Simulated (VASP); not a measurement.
A run of VASP 6.6.1:

Contents of INCAR:

```
SYSTEM = Ga
ALGO     = Fast           ! electronic algorithm
EDIFF    = 1E-6           ! SCF threshold, eV
ENCUT    = 520            ! plane-wave cutoff, eV
GGA      = PS             ! functional
ISIF     = 2              ! what is computed and relaxed
ISMEAR   = -1             ! smearing method
LASPH    = .True.         ! aspherical terms in the spheres
LCHARG   = .False.        ! write CHGCAR
LREAL    = .False.        ! projectors in reciprocal space
LWAVE    = .False.        ! write WAVECAR
NBANDS   = 34             ! bands
NELM     = 80             ! most SCF steps
PREC     = Accurate       ! precision mode
SIGMA    = 0.05           ! smearing width, eV
```

Contents of KPOINTS:

```
k-points
0
Gamma
  6 6 5
  0 0 0
```

The input POSCAR:

```
Ga
1.0
    2.3519600000     -3.9837200000      0.0000000000
    2.3519600000      3.9837200000      0.0000000000
    0.0000000000      0.0000000000      4.5240000000
Ga
4
Direct
    0.3451000000      0.6549000000      0.4190000000
    0.1549000000      0.8451000000      0.9190000000
    0.6549000000      0.3451000000      0.5810000000
    0.8451000000      0.1549000000      0.0810000000
```

Potentials or basis: VASP PAW PBE potentials, release 64 (Ga_d).

Launch:

```bash
$ cat potpaw_PBE.64/Ga_d/POTCAR > POTCAR
$ mpirun -np 1 vasp_std > vasp.out
```

Hardware: 1 thread of Intel(R) Xeon(R) 6975P-C (Granite Rapids), with other jobs on the host.

Task: How long does it take, and how much memory?

Result: Wall time 62 s on 1 thread of Intel(R) Xeon(R) 6975P-C (Granite Rapids), with other jobs on the host, peak memory 0.23 GiB. Counts: scf iterations 14, k points 39.
